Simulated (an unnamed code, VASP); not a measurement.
**One calculation of Ta2N, two programs**

INCAR

```
SYSTEM = Ta2N
PREC = Accurate
ENCUT = 600
EDIFF = 1E-6
ISMEAR = -1
SIGMA = 0.15
LREAL = .FALSE.
LASPH = .TRUE.
NELM = 60
ALGO = Normal
ISIF = 3
LWAVE = .FALSE.
LCHARG = .FALSE.
GGA = CA
IBRION = 2
NSW = 80
EDIFFG = -0.001
```

File KPOINTS:

```
regular mesh
0
G
  15 15 10
  0 0 0
```

POSCAR

```
Ta2N
1.0
    3.0618977460     -0.0000000028      0.0000000000
   -1.5309488706      2.6516812332      0.0000000000
    0.0000000000      0.0000000000      4.7872674943
Ta N
2 1
Direct
    0.6666666667      0.3333333333      0.7466924879
    0.3333333333      0.6666666667      0.2533075121
    0.0000000000      0.0000000000      0.0000000000
```

Input for the unnamed code:

```yaml
crystal:
  lattice:
    - [3.061897746, -2.8e-09, 0.0]
    - [-1.5309488706, 2.6516812332, 0.0]
    - [0.0, 0.0, 4.7872674943]
  atoms:
    - { symbol: Ta, position: [0.6666666667, 0.3333333333, 0.7466924879] }
    - { symbol: Ta, position: [0.3333333333, 0.6666666667, 0.2533075121] }
    - { symbol: "N", position: [0.0, 0.0, 0.0] }
basis:
  ecutwfc: 420
kpoints:
  mp_grid: { grid: [15, 15, 10] }
hamiltonian:
  xc: lda
  pseudopotentials: { kind: paw, paw: { folder: soft_1 } }
scf:
  occupations: { method: fermi_dirac, width: 0.15 }
output:
  forces: true
  stress: true
  eigenvalues: true
relax:
  adjacent_minimum: "off"
  f_tol: 0.001
  max_steps: 60
  cell: { stress_tol: 0.01 }
```

Alike in both runs: task relaxation of cell and atoms; functional LDA; k mesh 15 × 15 × 10; occupations fermi-dirac, width 0.15 eV; no spin polarisation.

|  | VASP | unnamed code |
| --- | --- | --- |
| version | VASP 6.6.1 | unnamed code |
| potentials or method | VASP PAW LDA potentials, release 64 (Ta_pv, N) | scalar-relativistic, plane waves, PAW |
| plane-wave cutoff (eV) | 600 | 420 |
| valence electrons in the cell | 27 | 31 |

The unnamed code gave:

```
gap on the k mesh at the Fermi level, each at its own relaxed structure (eV)  : none
relaxed volume (Å³/atom)                                                      : 12.96
relaxed length of the cell vector where the two differ most in proportion (Å) : 3.060
```

Problem. Estimate VASP's values.

Solution. gap on the k mesh at the Fermi level, each at its own relaxed structure (eV): none; relaxed volume (Å³/atom): 13.02; relaxed length of the cell vector where the two differ most in proportion (Å): 3.066.

The unnamed code warns that its potentials were made for another functional, while VASP's fit it. LDA's correlation is that of Perdew and Zunger in VASP and of Perdew and Wang (1992) in the unnamed code. A gap of «none» marks a metal or a gap that the smearing closes. VASP's potentials hold 27 valence electrons a cell and the unnamed code's 31, so a difference there can come from the potentials and not from the codes.

Spin-orbit coupling is off throughout.

Run times:

- unnamed code: 11 s of wall time on 4 threads of an Arm Neoverse V2, started by `dft run input.yaml --threads 4 --pin off --max-ram 10240MiB --backend cpu --events-out ev --progress --plain --runs-dir out`.

Each run was timed once on a shared host, so it is rough. The unnamed code's time covers its whole relaxation, of 5 steps. The unnamed code was a development build.
